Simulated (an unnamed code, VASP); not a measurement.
## Cd: VASP beside the unnamed code

The input INCAR:

```
ALGO = Fast
EDIFF = 1E-7
EDIFFG = -0.005
ENCUT = 600
GGA = PS
IBRION = 2
ISIF = 3
ISMEAR = 0
LASPH = True
LCHARG = False
LREAL = False
LWAVE = False
NELM = 100
NSW = 100
PREC = Accurate
SIGMA = 0.1
```

Contents of KPOINTS:

```
k-points
0
Gamma
  18 18 8
```

Contents of POSCAR:

```
Cd
1.0
    2.9788725081      0.0000000000      0.0000000000
   -1.4894362540      2.5797792666      0.0000000000
    0.0000000000      0.0000000000      5.6176500000
Cd
2
Direct
    0.3333333333      0.6666666667      0.2500000000
    0.6666666667      0.3333333333      0.7500000000
```

Input for the unnamed code:

```yaml
crystal:
  lattice:
    - [2.9788725081, 0.0, 0.0]
    - [-1.489436254, 2.5797792666, 0.0]
    - [0.0, 0.0, 5.61765]
  atoms:
    - { symbol: Cd, position: [0.3333333333, 0.6666666667, 0.25] }
    - { symbol: Cd, position: [0.6666666667, 0.3333333333, 0.75] }
basis:
  ecutwfc: 420
kpoints:
  mp_grid: { grid: [18, 18, 8] }
hamiltonian:
  xc: pbesol
scf:
  occupations: { method: gaussian, width: 0.1 }
output:
  forces: true
  stress: true
  eigenvalues: true
relax:
  adjacent_minimum: "off"
  f_tol: 0.005
  max_steps: 80
  cell: { stress_tol: 0.05 }
```

Alike in both runs: task relaxation of cell and atoms; functional PBEsol; k mesh 18 × 18 × 8; occupations gaussian, width 0.1 eV; no spin polarisation.

```csv
,VASP,unnamed code
version,VASP 6.6.1,unnamed code
potentials or method,"VASP PAW PBE potentials, release 64 (Cd)","scalar-relativistic, plane waves, PAW"
plane-wave cutoff (eV),600,420
valence electrons in the cell,24,40
```

|  | VASP | unnamed code | unnamed code less VASP |
| --- | --- | --- | --- |
| gap on the k mesh at the Fermi level, each at its own relaxed structure (eV) | none | none | - |
| relaxed volume (Å³/atom) | 21.12 | 21.06 | -0.059 |
| relaxed length of the cell vector where the two differ most in proportion (Å) | 5.590 | 5.610 | +0.0206 |

VASP's potentials were made for PBE, not for PBEsol. A gap of «none» marks a metal or a gap that the smearing closes. VASP's potentials hold 24 valence electrons a cell and the unnamed code's 40, so a difference there can come from the potentials and not from the codes.

Run times:

- unnamed code: 50 s of wall time on 1 thread of an Arm Neoverse V2, started by `dft run input.yaml --threads 1 --pin off --max-ram 2560MiB --backend cpu --events-out ev --progress --plain --runs-dir out`.

Each time is that of a single run on a host shared with other jobs, which can slow it. The unnamed code's time covers its whole relaxation, of 7 steps. The unnamed code was a development build.
